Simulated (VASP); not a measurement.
Input of a VASP 6.6.1 run:

INCAR

```
SYSTEM = SnO2
ALGO = Normal
EDIFF = 1E-8
ENCUT = 520
GGA = PE
ISIF = 2
ISMEAR = 0
LASPH = .TRUE.
LCHARG = .FALSE.
LEPSILON = .TRUE.
LREAL = .FALSE.
LWAVE = .FALSE.
NELM = 100
PREC = Accurate
SIGMA = 0.01
```

KPOINTS

```
k-points
0
G
  9 6 5
  0 0 0
```

File POSCAR:

```
SnO2
1.0
    3.0232700000      0.0000000000      0.0000000000
    0.0000000000      4.9646800000      0.0000000000
    0.0000000000      0.0000000000      5.9769600000
Sn O
1 2
Direct
    0.5000000000      0.5000000000      0.0000000000
    0.0000000000      0.5000000000      0.7757200000
    0.0000000000      0.5000000000      0.2242800000
```

Potentials or basis: VASP PAW PBE potentials, release 64 (Sn_d, O).

The run is started by

```bash
$ cat potpaw_PBE.64/Sn_d/POTCAR potpaw_PBE.64/O/POTCAR > POTCAR
$ mpirun -np 1 vasp_std > vasp.out
```

(1) Estimate the electronic dielectric tensor (diagonal).

(2) Predict the Born charges (mean of the diagonal).

(3) Predict the band gap on the k mesh.

Results:

(1) 3.63, 1.76, 2.09.

(2) Sn +2.51; O -1.25 e.

(3) 1.29 eV (least direct gap 1.85 eV).

Caveat: spin-orbit coupling is left out, which moves the levels of the heavy elements.

Timing: a run of the VASP calculation behind this (3 atoms in its input) took 5.5 min on one MPI rank of Intel Xeon 6975P-C (Granite Rapids). The host was shared with other jobs, which can slow a run.
